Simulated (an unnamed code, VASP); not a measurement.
# Ni: VASP beside the unnamed code

The input POSCAR:

```
Ni
1.0
    2.3374984975      0.0000000000      0.0000000000
   -1.1687492487      2.0243330801      0.0000000000
    0.0000000000      0.0000000000      3.9187762428
Ni
2
Direct
    0.3333333333      0.6666666667      0.2500000000
    0.6666666667      0.3333333333      0.7500000000
```

INCAR.step1

```
PREC = Accurate ; ENCUT = 520
ISMEAR = -1 ; SIGMA = 0.05
LREAL = False ; LASPH = True
NELM = 150 ; ISPIN = 2
MAGMOM = 0.762 0.762 ; LMAXMIX = 4
NBANDS = 21 ; GGA = PE
ALGO = Normal ; EDIFF = 1E-4
LWAVE = True ; LCHARG = False
```

INCAR.step2

```
PREC = Accurate ; ENCUT = 520
EDIFF = 1E-6 ; ISMEAR = -1
SIGMA = 0.05 ; LREAL = False
LASPH = True ; NELM = 150
ALGO = Normal ; ISIF = 2
LWAVE = False ; LCHARG = False
ISPIN = 2 ; MAGMOM = 0.762 0.762
LORBIT = 11 ; LMAXMIX = 4
METAGGA = R2SCAN ; LMIXTAU = True
NBANDS = 21 ; ISTART = 1
```

KPOINTS

```
regular mesh
0
Gamma
  17 17 9
```

Input for the unnamed code:

```yaml
crystal:
  lattice:
    - [2.3374984975, 0.0, 0.0]
    - [-1.1687492487, 2.0243330801, 0.0]
    - [0.0, 0.0, 3.9187762428]
  atoms:
    - { symbol: Ni, position: [0.3333333333, 0.6666666667, 0.25], spin: 0.762 }
    - { symbol: Ni, position: [0.6666666667, 0.3333333333, 0.75], spin: 0.762 }
hamiltonian:
  xc: r2scan
  pseudopotentials:
    kind: paw
    paw:
      Ni: "pseudopotentials/Ni.paw"
basis:
  ecutwfc: 500
  fft_grid_basis: typed
kpoints:
  mp_grid: { grid: [17, 17, 9], shift: [0, 0, 0] }
magnetization:
  spin_polarized: true
scf:
  occupations: { method: fermi_dirac, width: 0.05 }
  lower_state_search: "off"
output:
  stress: true
  write_density: true
  write_potential: true
  elf: true
  volumetric_format: npy
```

Alike in both runs: task single point; functional r2SCAN; k mesh 17 × 17 × 9; occupations fermi-dirac, width 0.05 eV; collinear spin.

```csv
,VASP,unnamed code
version,VASP 6.6.1,unnamed code
potentials or method,"VASP PAW PBE potentials, release 64 (Ni)","plane waves (500 eV) with PAW, scalar-relativistic"
plane-wave cutoff (eV),520,500
valence electrons in the cell,20,36
```

|  | VASP | unnamed code | unnamed code less VASP |
| --- | --- | --- | --- |
| net moment per atom (μB) | 0.66 | 0.67 | +0.008 |
| size of the moment on the site where the two differ most (μB) | 0.66 | 0.73 | +0.062 |

VASP's potentials were made for PBE, not for r2SCAN. Site moments also hang on the region over which each program counts them. VASP's potentials hold 20 valence electrons a cell and the unnamed code's 36, so a difference there can come from the potentials and not from the codes. The unnamed code's warnings: stability check not made.

Run times:

|  | VASP | unnamed code |
| --- | --- | --- |
| wall time | not given | 52 s |
| run on | 1 core | 1 thread |
| processor | Intel Xeon 8259CL | Intel Xeon Platinum 8259CL (Skylake/Cascade Lake) |
| launch command | `mpirun -np 1 vasp_std > vasp.out` | `dft run input.yaml --threads 1 --pin off --max-ram 3584MiB --backend cpu --events-out ev --progress --plain --runs-dir out` |

Each time is that of a single run on a shared host, so it is rough. A run may also have computed things that aren't shown. The unnamed code was a development build.
